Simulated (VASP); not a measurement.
A run of VASP 6.6.1 is set up as follows.

The input INCAR:

```
PREC = Accurate ; ENCUT = 520
EDIFF = 1E-6 ; ISMEAR = -1
SIGMA = 0.01 ; LREAL = Auto
LASPH = True ; NELM = 120
ALGO = Normal ; ISIF = 2
LWAVE = False ; LCHARG = False
GGA = PE ; NBANDS = 124
NELECT = 202.0 ; GGA_COMPAT = False
```

The input KPOINTS:

```
Automatic mesh
0
Gamma
  1 1 1
  0.25 0.25 0.25
```

File POSCAR:

```
Al14GaO24
1.0
    2.4039417600      1.3879164200      4.3742070900
   -4.8078835200      2.7758328500      8.7484141900
    0.0000000000     -5.5516656900      8.7484141900
Ga Al O
1 14 24
Direct
    0.8508537751      0.4129813363      0.4189984549
    0.1442653609      0.0703221922      0.0777379989
    0.3124496395      0.1836708464      0.1847661021
    0.6497035355      0.3218762223      0.8265489310
    0.8473648445      0.4248253157      0.9320132106
    0.1465362585      0.0751386615      0.5762204468
    0.3584468878      0.1842255902      0.6591660624
    0.6561550573      0.8254578169      0.3196617954
    0.8541673668      0.9314411277      0.4226287854
    0.1623506922      0.5762742765      0.0705783358
    0.3721054966      0.6535000865      0.1864912769
    0.6394990541      0.8255353978      0.8275730714
    0.8477365848      0.9266218084      0.9264316391
    0.1453386084      0.5752935837      0.5771089556
    0.3521435004      0.6761526823      0.6744734741
    0.4472008862      0.0263650734      0.3741924496
    0.9744790453      0.1092827282      0.2708932252
    0.0848255385      0.3828324459      0.2065034250
    0.7445438405      0.2221756918      0.0290939361
    0.2292153192      0.2667401485      0.4874223661
    0.5552740897      0.4906805482      0.1057063251
    0.4403730917      0.0282129064      0.8752721386
    0.9393632268      0.1206098499      0.7891577227
    0.0529544643      0.3758760270      0.7237983357
    0.7541487837      0.2055662538      0.5455947338
    0.2500377738      0.2778054878      0.9702752548
    0.5407888547      0.4734665272      0.6342416031
    0.4234374075      0.5417435918      0.3835871964
    0.9464387197      0.6303480856      0.2734206729
    0.0634041095      0.8686544647      0.2200217586
    0.7514429145      0.7226101910      0.0269660530
    0.2499485699      0.7815383377      0.4742882368
    0.5672883923      0.9678716491      0.1222931316
    0.4426996368      0.5306951680      0.8701946267
    0.9378985965      0.6280525246      0.7770745497
    0.0563040297      0.8735281081      0.7226874635
    0.7484330835      0.7232607266      0.5290444899
    0.2443113965      0.7856154568      0.9637020919
    0.5583990555      0.9663644471      0.6268033902
```

Potentials or basis: VASP PAW PBE potentials, release 64 (Ga_d, Al, O).

Run with:

```bash
$ cat potpaw_PBE.64/Ga_d/POTCAR potpaw_PBE.64/Al/POTCAR potpaw_PBE.64/O/POTCAR > POTCAR
$ mpirun -np 1 vasp_std > vasp.out
```

Question: Predict the largest force.

Answer: 0.054 eV/Å.

Forces in eV/Å, atoms in the order of the input:
```
Ga   0.012  0.008  0.002
Al  -0.009  0.012 -0.010
Al  -0.015 -0.001  0.006
Al   0.002 -0.006 -0.011
Al   0.013 -0.009  0.009
Al   0.012  0.006 -0.014
Al   0.000  0.004  0.013
Al  -0.003 -0.003 -0.010
Al  -0.010 -0.009  0.007
Al  -0.001 -0.008 -0.017
Al   0.010 -0.005  0.009
Al   0.000 -0.001 -0.011
Al  -0.002  0.003  0.012
Al  -0.005 -0.011 -0.007
Al  -0.003 -0.001  0.013
O    0.001 -0.010 -0.003
O    0.009 -0.004  0.017
O    0.028  0.036 -0.028
O    0.007 -0.004 -0.006
O    0.019  0.001  0.032
O   -0.003  0.012  0.013
O   -0.004 -0.002 -0.002
O    0.000 -0.003  0.002
O   -0.002  0.000  0.003
O    0.010 -0.043 -0.024
O    0.006  0.009 -0.005
O   -0.010 -0.022  0.014
O   -0.038  0.010 -0.019
O   -0.020  0.027  0.020
O    0.008  0.008 -0.005
O    0.000 -0.003  0.002
O   -0.006  0.007 -0.003
O   -0.003 -0.001 -0.004
O   -0.006  0.004  0.005
O   -0.007 -0.003 -0.001
O    0.001  0.004  0.004
O    0.002 -0.003  0.008
O    0.002  0.004 -0.002
O    0.006 -0.003 -0.006
```

Caveat: the k points lie up to 1.22 Å⁻¹ apart, too coarse for converged energies, forces and pressures; the cell carries a net charge on a neutralising background, which shifts energy and pressure.

Run time: the PBE single point behind this (39 atoms in its input) needed 2.7 min of wall time on one MPI rank of Intel Xeon 8481C. The host was shared with other jobs.
